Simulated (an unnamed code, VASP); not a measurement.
# Two plane-wave programs on Si

```
Si
1.0
     0.00000    5.43000    5.43000
     5.43000    0.00000    5.43000
     5.43000    5.43000    0.00000
Si
17
Direct
  0.99716 0.00309 0.00285
  0.12608 0.12464 0.12464
  0.99718 0.00298 0.49694
  0.12352 0.13109 0.62268
  0.99714 0.49688 0.00291
  0.12363 0.62295 0.13048
  0.00167 0.49970 0.49911
  0.12355 0.62279 0.62276
  0.49997 0.99997 0.00006
  0.62496 0.12449 0.12441
  0.50391 0.00270 0.49670
  0.62496 0.12443 0.62620
  0.50393 0.49679 0.00248
  0.62496 0.62611 0.12444
  0.50391 0.49672 0.49674
  0.63312 0.62237 0.62220
  0.25161 0.74971 0.74915
```

Alike in both runs: functional PBE; k mesh 2 × 2 × 2; occupations gaussian, width 0.02 eV; no spin polarisation.

The unnamed code relaxed the structure, and its values are those at the end. VASP's run is a single point on that final structure, the one shown.

```csv
,VASP,unnamed code
version,VASP 6.6.1,unnamed code
potentials or method,"VASP PAW PBE potentials, release 64 (Si)","scalar-relativistic, plane waves, PAW"
plane-wave cutoff (eV),520,420
valence electrons in the cell,68,68
```

```csv
,VASP,unnamed code,unnamed code less VASP
rms of the force components (eV/Å),0.010,0.011,+0.0007
```

The functional is the same, so the differences come from potentials, cutoffs and numerics.

The k mesh is coarse, so the values compare programs but aren't converged.

Run times:

- unnamed code: 9.3 s of wall time on 1 thread of an AMD EPYC 9R45 (Zen 5), started by `dft run input.yaml --threads 1 --pin off --max-ram 3072MiB --backend cpu --events-out ev --progress --plain --runs-dir out`.

Each run was timed once on a shared host, so it is rough. The unnamed code's time covers its whole relaxation, of 4 steps. The unnamed code was a development build. These times show the scale of the cost.
